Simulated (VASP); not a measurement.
# H in VASP: single point with PBE

Aim: the single point of H with PBE.

Program: VASP 6.6.1. These are calculated values, not measurements. Logs are shortened: lines on timing, memory, paths and dates and some standing lists are left out, and cuts for length are marked.

## (1) The cell of the first run

The cell holds a single atom in a box, 1 atom: a = 9.000 Å, b = 9.400 Å, c = 9.800 Å, α = 90.00°, β = 90.00°, γ = 90.00°.

## (2) Single point, PBE, collinear spin

INCAR

```
  ALGO = Normal
  EDIFF = 1E-6
  ENCUT = 400
  GGA = PE
  GGA_COMPAT = False
  ISIF = 2
  ISMEAR = 0
  ISPIN = 2
  LASPH = True
  LCHARG = False
  LORBIT = 11
  LREAL = False
  LWAVE = False
  MAGMOM = 1.1
  NBANDS = 10
  NELM = 200
  PREC = Accurate
  SIGMA = 0.01
```

KPOINTS

```
k-points
0
Gamma
  1 1 1
```

POSCAR

```
H
1.0
    9.0000000000      0.0000000000      0.0000000000
    0.0000000000      9.4000000000      0.0000000000
    0.0000000000      0.0000000000      9.8000000000
H
1
Direct
    0.5000000000      0.5000000000      0.5000000000
```

Potentials or basis: VASP PAW PBE potentials, release 64 (H).

Command:

```
$ cat potpaw_PBE.64/H/POTCAR > POTCAR
$ mpirun -np 1 vasp_gam > vasp.out
```

OUTCAR:

```text
EDIFF = 1E-6
   ENCUT = 400
   GGA = PE
   ISIF = 2
   ISMEAR = 0
   ISPIN = 2
   LASPH = True
   LORBIT = 11
   LREAL = False
   NELM = 200
   PREC = Accurate

 ion  position               nearest neighbor table
   1  0.500  0.500  0.500-

  LATTYP: Found a simple orthorhombic cell.
 ALAT       =     9.0000000000
 B/A-ratio  =     1.0444444444
 C/A-ratio  =     1.0888888889

  Lattice vectors:

 A1 = (   9.0000000000,   0.0000000000,   0.0000000000)
 A2 = (   0.0000000000,   9.4000000000,   0.0000000000)
 A3 = (   0.0000000000,   0.0000000000,   9.8000000000)

Analysis of symmetry for initial positions (statically):
=====================================================================
 Subroutine PRICEL returns:
 Original cell was already a primitive cell.

 Routine SETGRP: Setting up the symmetry group for a
 simple orthorhombic supercell.

 Subroutine GETGRP returns: Found  8 space group operations
 (whereof  8 operations were pure point group operations)
 out of a pool of  8 trial point group operations.

The static configuration has the point symmetry D_2h.

Analysis of symmetry for dynamics (positions and initial velocities):
=====================================================================
 Subroutine PRICEL returns:
 Original cell was already a primitive cell.

 Routine SETGRP: Setting up the symmetry group for a
 simple orthorhombic supercell.

 Subroutine GETGRP returns: Found  8 space group operations
 (whereof  8 operations were pure point group operations)
 out of a pool of  8 trial point group operations.

The dynamic configuration has the point symmetry D_2h.

Analysis of structural, dynamic, and magnetic symmetry:
=====================================================================
 Subroutine PRICEL returns:
 Original cell was already a primitive cell.

 Routine SETGRP: Setting up the symmetry group for a
 simple orthorhombic supercell.

 Subroutine GETGRP returns: Found  8 space group operations
 (whereof  8 operations were pure point group operations)
 out of a pool of  8 trial point group operations.

The overall configuration has the point symmetry D_2h.

 Subroutine INISYM returns: Found  8 space group operations
 (whereof  8 operations are pure point group operations),
 and found     1 'primitive' translations

----------------------------------------------------------------------------------------

                                     Primitive cell

  volume of cell :     829.0800

  direct lattice vectors                    reciprocal lattice vectors
     9.000000000  0.000000000  0.000000000     0.111111111  0.000000000  0.000000000
     0.000000000  9.400000000  0.000000000     0.000000000  0.106382979  0.000000000
     0.000000000  0.000000000  9.800000000     0.000000000  0.000000000  0.102040816

  length of vectors
     9.000000000  9.400000000  9.800000000     0.111111111  0.106382979  0.102040816

  position of ions in fractional coordinates (direct lattice)
     0.500000000  0.500000000  0.500000000

  ion indices of the primitive-cell ions
   primitive index   ion index
                 1           1

----------------------------------------------------------------------------------------

 KPOINTS: k-points

Automatic generation of k-mesh.
 Grid dimensions read from file:
 generate k-points for:    1    1    1

 Generating k-lattice:

  Cartesian coordinates                     Fractional coordinates (reciprocal lattice)
     0.111111111  0.000000000  0.000000000     1.000000000  0.000000000  0.000000000
     0.000000000  0.106382979  0.000000000     0.000000000  1.000000000  0.000000000
     0.000000000  0.000000000  0.102040816     0.000000000  0.000000000  1.000000000

  Length of vectors
     0.111111111  0.106382979  0.102040816

  Shift w.r.t. Gamma in fractional coordinates (k-lattice)
     0.000000000  0.000000000  0.000000000

 Subroutine IBZKPT returns following result:
 ===========================================

 Found      1 irreducible k-points:

 Following reciprocal coordinates:
            Coordinates               Weight
  0.000000  0.000000  0.000000      1.000000
   k-points           NKPTS =      1   k-points in BZ     NKDIM =      1   number of bands    NBANDS=     10
   number of dos      NEDOS =    301   number of ions     NIONS =      1
   total plane-waves  NPLWV = 245760
   dimension x,y,z NGX =    60 NGY =   64 NGZ =   64
   dimension x,y,z NGXF=   120 NGYF=  128 NGZF=  128
   ions per type =               1
   NGX,Y,Z   is equivalent  to a cutoff of  11.08, 11.32, 10.86 a.u.
   NGXF,Y,Z  is equivalent  to a cutoff of  22.17, 22.64, 21.71 a.u.
 SYSTEM =  unknown system
   PREC   = accura    normal or accurate (medium, high low for compatibility)
   ISTART =      0    job   : 0-new  1-cont  2-samecut
   ICHARG =      2    charge: 1-file 2-atom 10-const
   ISPIN  =      2    spin polarized calculation?
   LNONCOLLINEAR =      F non collinear calculations
   LSORBIT =      F    spin-orbit coupling
   LASPH  =      T    aspherical Exc in radial PAW
   ENCUT  =  400.0 eV  29.40 Ry    5.42 a.u.  14.68 15.33 15.98*2*pi/ulx,y,z
   NELM   =    200;   NELMIN=  2; NELMDL= -5     # of ELM steps
   EDIFF  = 0.1E-05   stopping-criterion for ELM
   LREAL  =      F    real-space projection
   EDIFFG = 0.1E-04   stopping-criterion for IOM
   NSW    =      0    number of steps for IOM
   IBRION =     -1    ionic relax: 0-MD 1-quasi-New 2-CG
   NFREE  =      0    steps in history (QN), initial steepest desc. (CG)
   ISIF   =      2    stress and relaxation
   ISYM   =      2    0-nonsym 1-usesym 2-fastsym
   POTIM  = 0.5000    time-step for ionic-motion
   TEBEG  =    0.0;   TEEND  =   0.0 temperature during run
   PSTRESS=    0.0 pullay stress
   NELECT =       1.0000    total number of electrons
   NUPDOWN=      -1.0000    fix difference up-down
   EMIN   =  10.00;   EMAX   =-10.00  energy-range for DOS
   EFERMI =   0.00;   METHOD = LEGACY
   ISMEAR =     0;   SIGMA  =   0.01  broadening in eV -4-tet -1-fermi 0-gaus
   EFERMI_NEDOS =   21; number of points for ismear=-14 and -15
   IALGO  =     38    algorithm
   IMIX   =      4    mixing-type and parameters
     AMIX     =   0.40;   BMIX     =  1.00
     AMIX_MAG =   1.60;   BMIX_MAG =  1.00
  volume/ion in A,a.u.               =     829.08      5594.91
  Fermi-wavevector in a.u.,A,eV,Ry     =   0.174265  0.329312  0.413184  0.030368
  Thomas-Fermi vector in A             =   0.890141
   LORBIT       =     11    0 simple, 1 ext, 2 COOP (PROOUT), +10 PAW based schemes
   GGA     = PE    functional components
   LHFCALC =     F    Hartree Fock is set to
   AEXX    =    0.0000 exact exchange contribution
   IVDW    =     0    specifies the selected vdW correction
   LEPSILON=     F    determine dielectric tensor
   LRPA    =     F    only Hartree local field effects (RPA)
 spin polarized calculation
 Gauss-broadening in eV      SIGMA  =   0.01
  energy-cutoff  :      400.00
  volume of cell :      829.08
 maximum number of plane-waves:      7535
 NGX is ok and might be reduce to    60

 number of electron       0.9999999 magnetization       0.9999996

 Free energy of the ion-electron system (eV)
  ---------------------------------------------------
  ext. energy  EPLUGINS =         0.00000000
  ---------------------------------------------------
  free energy    TOTEN  =        -1.11598017 eV

  energy without entropy =       -1.11598017  energy(sigma->0) =       -1.11598017

 E-fermi :  -7.4960     XC(G=0):  -0.1786

 val. band max:       -7.5605034015   @ k =   0.0000   0.0000   0.0000
 cond. band min:      -0.2943539503   @ k =   0.0000   0.0000   0.0000
 fundamental gap:      7.2661494512
 Fermi energy:        -7.4959849191

 spin component 1

 k-point     1 :       0.0000    0.0000    0.0000
  band No.  band energies     occupation
      1      -7.5605      1.00000
      2      -0.2944      0.00000
      3       0.7467      0.00000
      4       0.8343      0.00000
      5       0.9358      0.00000
      6       1.2942      0.00000
      7       1.4186      0.00000
      8       1.6411      0.00000
      9       2.4111      0.00000
     10       2.4605      0.00000
 Fermi energy:        -7.4959849191

 spin component 2

 k-point     1 :       0.0000    0.0000    0.0000
  band No.  band energies     occupation
      1       0.0943      0.00000
      2       1.6271      0.00000
      3       1.6383      0.00000
      4       1.7650      0.00000
      5       1.8012      0.00000
      6       1.9200      0.00000
      7       2.0767      0.00000
      8       3.3115      0.00000
      9       3.3352      0.00000
     10       3.3440      0.00000

------------------------ aborting loop because EDIFF is reached ----------------------------------------

  FORCE on cell =-STRESS in cart. coord.  units (eV):
  Direction    XX          YY          ZZ          XY          YZ          ZX
  --------------------------------------------------------------------------------------
  -------------------------------------------------------------------------------------
  Total       -0.0464134     -0.0461687     -0.0460160      0.0000000      0.0000000      0.0000000
  in kB       -0.0896927     -0.0892200     -0.0889247      0.0000000      0.0000000      0.0000000
  external PRESSURE =      -0.0892791 kB  Pullay stress =       0.0000000 kB

 VOLUME and BASIS-vectors are now :
 -----------------------------------------------------------------------------
  energy-cutoff  :      400.00
  volume of cell :      829.08
      direct lattice vectors                 reciprocal lattice vectors
     9.000000000  0.000000000  0.000000000     0.111111111  0.000000000  0.000000000
     0.000000000  9.400000000  0.000000000     0.000000000  0.106382979  0.000000000
     0.000000000  0.000000000  9.800000000     0.000000000  0.000000000  0.102040816

 POSITION                                       TOTAL-FORCE (eV/Angst)
 -----------------------------------------------------------------------------------
      4.50000      4.70000      4.90000         0.000000      0.000000      0.000000
 -----------------------------------------------------------------------------------
    total drift:                                0.000000      0.000000      0.000000

  FREE ENERGIE OF THE ION-ELECTRON SYSTEM (eV)
  ---------------------------------------------------
  free  energy   TOTEN  =        -1.1159801731 eV

  energy  without entropy=       -1.1159801731  energy(sigma->0) =       -1.11598017

 total charge

# of ion       s       p       d       tot
------------------------------------------
    1        0.381   0.000   0.000   0.381

 magnetization (x)

# of ion       s       p       d       tot
------------------------------------------
    1        0.381   0.000   0.000   0.381
```

It took 85 s on 1 thread of Intel Xeon 8481C, shared host; peak memory 0.68 GiB.

Results:

| Item | Value |
| --- | --- |
| Free energy | -1.1160 eV |
| Band gap on the k mesh | 7.27 eV |
| Net moment | 1.00 μB per cell |
| Site moments | H +0.38 μB |
| Valence electrons inside the program's atomic spheres | H 0.38 |

Levels at points of the mesh, in eV from the valence-band top:
Spin up:
```csv
k point,band 1,band 2,band 3,band 4,band 5,band 6
"(0.00, 0.00, 0.00)",0.00,7.27,8.31,8.39,8.50,8.85
```
Spin down:
| k point | band 1 | band 2 | band 3 |
| --- | --- | --- | --- |
| (0.00, 0.00, 0.00) | 7.65 | 9.19 | 9.20 |
